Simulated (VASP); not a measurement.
Crystal: CsH.

```xyz
2
Lattice="0.0000 3.4777 3.5352 3.4777 0.0000 3.5352 3.4777 3.4777 0.0000" Properties=species:S:1:pos:R:3 pbc="T T T"
Cs    0.0000    0.0000    0.0000
H     1.7388    1.7388    1.7676
```

This cell differs from its parent crystal: epitaxial xy strain -0.5%.

Base run:

```yaml
Program: VASP 6.6.1
Functional: r2SCAN
Potentials_or_basis: VASP PAW PBE potentials, release 64 (Cs_sv, H)
Cutoff: 520 eV
k_mesh: 6 × 6 × 6
Occupations: gaussian, width 0.01 eV
Spin: no spin polarisation
```

Its results: band gap on the k mesh 3.14 eV (least direct gap 3.16 eV); pressure 0.0 GPa.

Problem. The run is repeated on the same cell with these changes: functional from r2SCAN to PBE; cutoff from 520 eV to 500 eV; occupations from gaussian, width 0.01 eV to fermi-dirac, width 0.02 eV. What comes out?

Solution. Band gap on the k mesh 2.86 eV (least direct gap 2.88 eV); pressure 0.0 GPa.

Caveats: the structure was generated, so it needn't be the stable form of CsH; spin-orbit coupling is left out, which moves the levels of the heavy elements; the PAW data sets were made with another functional, which shifts forces and pressure a little (at least some runs).

A k mesh can miss the band edges.

Wall time of the runs with 2 atoms in the input: PBE single point, 38 s on one MPI rank of Intel Xeon 8481C; r2SCAN single point, 55 s on one MPI rank of Intel Xeon 6975P-C (Granite Rapids). Launch command: `mpirun -np 1 vasp_std > vasp.out`. This isn't a like-for-like benchmark. The hosts were shared, so the times are rough.
